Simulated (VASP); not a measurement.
The system is AlFe3.

```
CELL_PARAMETERS angstrom
0.00000 2.88714 2.88714
2.88714 0.00000 2.88714
2.88714 2.88714 0.00000
ATOMIC_POSITIONS crystal
Al 0.00000 0.00000 0.00000
Fe 0.50000 0.50000 0.50000
Fe 0.25000 0.25000 0.25000
Fe 0.75000 0.75000 0.75000
```

Base run:

| Quantity | Value |
| --- | --- |
| Program | VASP 6.6.1 |
| Functional | PBEsol |
| Potentials or basis | VASP PAW PBE potentials, release 64 (Al, Fe) |
| Cutoff | 600 eV |
| k mesh | 6 × 6 × 6 |
| Occupations | fermi-dirac, width 0.1 eV |
| Spin | collinear spin |
| Starting moments | [-0.05, 2.85, 2.77, 2.77] μB |
| Fixed moment | 7.6 μB |

Its results: pressure -1.2 GPa; site moments Al -0.04; Fe +2.57, +2.51 (each value once) μB.

**Question.** The run is repeated on the same cell with these changes: fixed moment from 7.6 μB to 0 μB; moments at the start from [-0.05, 2.85, 2.77, 2.77] to [0.0, 0.0, 2.15, -2.15]. What comes out?

**Answer.** Pressure -13.2 GPa; site moments Al +0.00; Fe +0.00, +1.99, -1.99 μB.

Caveats: the PAW data sets were made with another functional, which shifts forces and pressure a little; the total moment is fixed, so each spin has its own Fermi level and the state may be an excited one (at least some runs); the cell stands under tension (at least some runs); the total moment is fixed, so each spin has its own Fermi level (at least some runs).

Cost: of two timed runs behind this (PBEsol single point; inputs of 4 atoms), the shorter took 42 s of wall time and the longer 78 s, on one MPI rank of Intel Xeon (Emerald Rapids) or Intel Xeon 8481C. Launch command: `mpirun -np 1 vasp_std > vasp.out`. The hosts were shared, so the times are rough.
